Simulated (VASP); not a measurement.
Here is a VASP 6.6.1 calculation.

File INCAR:

```
PREC = Accurate ; ENCUT = 400
EDIFF = 1E-6 ; ISMEAR = -1
SIGMA = 0.1 ; LREAL = False
LASPH = True ; NELM = 200
ALGO = Normal ; ISIF = 2
LWAVE = False ; LCHARG = True
ISPIN = 2 ; MAGMOM = 2 -1
LORBIT = 11 ; LMAXMIX = 4
GGA = PE ; LELF = True
LVHAR = True ; NBANDS = 20
GGA_COMPAT = False
```

KPOINTS

```
regular mesh
0
Gamma
  1 1 1
```

File POSCAR:

```
TiCl
1.0
    9.2999907000      0.0000000000      0.0000000000
    0.0000000000      9.6999903000      0.0000000000
    0.0000000000      0.0000000000     10.0999899000
Ti Cl
1 1
Direct
    0.5125882350      0.5290588240      0.5008235290
    0.5937321270      0.2479338730      0.4975275480
```

Potentials or basis: VASP PAW PBE potentials, release 64 (Ti_sv, Cl).

Launch:

```sh
$ cat potpaw_PBE.64/Ti_sv/POTCAR potpaw_PBE.64/Cl/POTCAR > POTCAR
$ mpirun -np 1 vasp_gam > vasp.out
```

Problem. What does it give for the net moment?

Solution. 3.00 μB per cell.

Problem. Estimate the site moments.

Solution. Ti +2.06; Cl -0.06 μB.

Forces on the atoms (eV/Å):
```
Ti   0.603 -2.149 -0.027
Cl  -0.603  2.149  0.027
```

The PBE single point behind this (2 atoms in its input) took 3.8 min of wall time on one MPI rank of Intel Xeon 8481C. The host was shared with other jobs, which can slow a run.
